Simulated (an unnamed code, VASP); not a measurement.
# SnSe2: VASP beside the unnamed code

INCAR

```
PREC = Accurate
ENCUT = 520
EDIFF = 1E-6
ISMEAR = -1
SIGMA = 0.02
LREAL = F
LASPH = T
NELM = 100
ALGO = Normal
ISIF = 2
LWAVE = F
LCHARG = T
GGA = PE
LELF = T
LVHAR = T
NBANDS = 20
```

The input KPOINTS:

```
regular mesh
0
Gamma
  12 12 4
```

Contents of POSCAR:

```
SnSe2
1.0
    4.0164067969      0.0000000000      0.0000000000
   -2.0082033984      3.4783103181      0.0000000000
    0.0000000000      0.0000000000      5.8873562437
Sn Se
1 2
Direct
    0.0000000000      0.0000000000      0.0000000000
    0.3333333333      0.6666666667      0.2567947464
    0.6666666667      0.3333333333      0.7432052536
```

Input for the unnamed code:

```yaml
crystal:
  lattice:
    - [4.0164067969, 0.0, 0.0]
    - [-2.0082033984, 3.4783103181, 0.0]
    - [0.0, 0.0, 5.8873562437]
  atoms:
    - { symbol: Sn, position: [0.0, 0.0, 0.0] }
    - { symbol: Se, position: [0.3333333333, 0.6666666667, 0.2567947464] }
    - { symbol: Se, position: [0.6666666667, 0.3333333333, 0.7432052536] }
kpoints:
  mp_grid: { grid: [12, 12, 4] }
  band_path:
    path:
      - [0.0, 0.0, 0.0]
      - [0.5, 0.0, 0.0]
      - [0.3333333333, 0.3333333333, 0.0]
      - [0.0, 0.0, 0.5]
      - [0.5, 0.0, 0.5]
      - [0.3333333333, 0.3333333333, 0.5]
      - [-0.080729, 0.039062, 0.0]
    npoints: 1
hamiltonian:
  xc: pbe
scf:
  occupations: { method: fermi_dirac, width: 0.02 }
  n_extra_bands: 4
output:
  forces: true
  stress: true
  eigenvalues: true
```

Change from the starting cell: epitaxial_xy strain +5.0%.

Alike in both runs: task single point; functional PBE; k mesh 12 × 12 × 4; occupations fermi-dirac, width 0.02 eV; no spin polarisation.

|  | VASP | unnamed code |
| --- | --- | --- |
| version | VASP 6.6.1 | unnamed code |
| potentials or method | VASP PAW PBE potentials, release 64 (Sn_d, Se) | plane waves, PAW |
| plane-wave cutoff (eV) | 520 | 420 |
| valence electrons in the cell | 26 | 46 |

```csv
,VASP,unnamed code,unnamed code less VASP
pressure (GPa),-0.5,-0.5,-0.05
"traceless stress, the component that is largest in VASP (GPa)",2.91,2.92,+0.008
rms of the force components (eV/Å),0.116,0.111,-0.0048
```

Atom by atom the forces differ by 0.005 eV/Å (rms over components). VASP's potentials hold 26 valence electrons a cell and the unnamed code's 46, so a difference there can come from the potentials and not from the codes.

Cost of the runs:

|  | VASP | unnamed code |
| --- | --- | --- |
| wall time | not given | 5 s |
| run on | 1 core | 2 threads |
| processor | Intel Xeon 6975P-C (Granite Rapids) | Arm Neoverse V1 |
| launch command | `mpirun -np 1 vasp_std > vasp.out` | `dft run input.yaml --threads 2 --pin off --max-ram 2211MiB --backend cpu --events-out ev --progress --plain --runs-dir out` |

Each run was timed once on a host shared with other jobs, which can slow it. A run may also have computed things that aren't shown. The unnamed code was a development build. These times show the scale of the cost.
